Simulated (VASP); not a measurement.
# HfB2: single point with r2SCAN

The system is HfB2.

```xyz
3
Lattice="3.1133 0.0117 0.0272 -1.5465 2.7532 -0.0135 0.0301 0.0001 3.4456" Properties=species:S:1:pos:R:3 pbc="T T T"
Hf   -0.0159    0.1054    0.0737
B    -0.0221    1.8919    1.7281
B     1.6081    0.8530    1.6352
```

```
Program                : VASP 6.6.1
Task                   : single point
Functional             : r2SCAN
Potentials or basis    : VASP PAW PBE potentials, release 64 (Hf_pv, B)
Cutoff                 : 520 eV
k mesh                 : 7 × 7 × 6
Occupations            : fermi-dirac, width 0.1 eV
Spin                   : no spin polarisation
Dipole correction      : no
Further INCAR settings : ALGO = Normal; EDIFF = 1e-07; NBANDS = 15
```

```json
{
 "Pressure": "4.7 GPa",
 "Largest force": "3.189 eV/Å",
 "Band gap on the k mesh": "zero (bands 8 and 9 overlap by 0.59 eV)"
}
```

Forces in eV/Å, atoms in the order of the input:
```
Hf   0.486 -1.561 -2.121
B    0.634 -0.878  0.398
B   -1.119  2.439  1.723
```

Stress tensor (GPa, compression positive):
```
11.16 -4.36 -6.48
-4.36 -4.71  3.76
-6.48  3.76  7.73
```

Levels at points of the mesh, in eV from the Fermi level:
```csv
k point,band 4,band 5,band 6,band 7,band 8,band 9,band 10,band 11,band 12,band 13
"(0.00, 0.00, 0.00)",-14.49,-3.79,-3.57,-2.32,-1.96,3.34,3.85,4.36,5.00,5.80
"(0.00, 0.00, 0.50)",-12.01,-8.66,-2.36,-0.79,0.19,0.73,1.41,1.77,2.91,5.50
```

It took 3.8 min on 1 thread of AMD EPYC 7R13 Processor (Zen 3), with other jobs on the host, peak memory 0.17 GiB.

Caveat: the stress differs along the axes, from -5 to 11 GPa; the PAW data sets were made with another functional, which shifts forces and pressure a little; spin-orbit coupling is left out, which moves the levels of the heavy elements.
